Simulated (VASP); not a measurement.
Wanted: the native input for a VASP 6.6.1 run.

```yaml
Task: relaxation of cell and atoms
Functional: PBE
Potentials_or_basis: VASP PAW PBE potentials, release 64 (Ba_sv, Zr_sv, O)
Cutoff: 600 eV
k_mesh: 6 × 6 × 6
Occupations: gaussian, width 0.02 eV
Spin: no spin polarisation
Dipole_correction: no
Further_INCAR_settings: ALGO = Normal; EDIFF = 1e-07; IBRION = 2; EDIFFG = -0.002; NSW = 100; ISIF = 3
```

The structure of BaZrO3 lies in POSCAR:

```
BaZrO3
1.0
    4.2123871500      0.0000000000      0.0000000000
    0.0000000000      4.2123871500      0.0000000000
    0.0000000000      0.0000000000      4.2123871500
Ba Zr O
1 1 3
Direct
    0.0000000000      0.0000000000      0.0000000000
    0.5000000000      0.5000000000      0.5000000000
    0.5000000000      0.5000000000      0.0000000000
    0.5000000000      0.0000000000      0.5000000000
    0.0000000000      0.5000000000      0.5000000000
```

These files were run (other wordings do the same):

INCAR

```
SYSTEM = BaZrO3
PREC = Accurate
ENCUT = 600
EDIFF = 1E-7
ISMEAR = 0
SIGMA = 0.02
LREAL = .FALSE.
LASPH = .TRUE.
NELM = 120
ALGO = Normal
ISIF = 3
LWAVE = .FALSE.
LCHARG = .FALSE.
GGA = PE
IBRION = 2
NSW = 100
EDIFFG = -0.002
GGA_COMPAT = .FALSE.
NELMIN = 4
```

KPOINTS

```
Automatic mesh
0
G
  6 6 6
  0 0 0
```

Potentials or basis: VASP PAW PBE potentials, release 64 (Ba_sv, Zr_sv, O).

Run with:

```bash
$ cat potpaw_PBE.64/Ba_sv/POTCAR potpaw_PBE.64/Zr_sv/POTCAR potpaw_PBE.64/O/POTCAR > POTCAR
$ mpirun -np 1 vasp_std > vasp.out
```

It gave:

```json
{"Relaxed volume": "15.19 Å³/atom", "Relaxed cell": "a = 4.235 Å, b = 4.235 Å, c = 4.235 Å, α = 90.00°, β = 90.00°, γ = 90.00°", "Space group after relaxing (to 0.1 Å)": "Pm-3m (No. 221)", "Energy gained by relaxing": "1.8 meV/atom", "Ionic steps": "3", "Pressure after relaxing": "0.0 GPa", "Band gap on the k mesh": "3.12 eV (least direct gap 3.38 eV)"}
```

Caveat: spin-orbit coupling is left out, which moves the levels of the heavy elements.

Wall time 86 s on 1 thread of Intel(R) Xeon(R) Processor (Emerald Rapids) (shared host), peak memory 0.25 GiB.
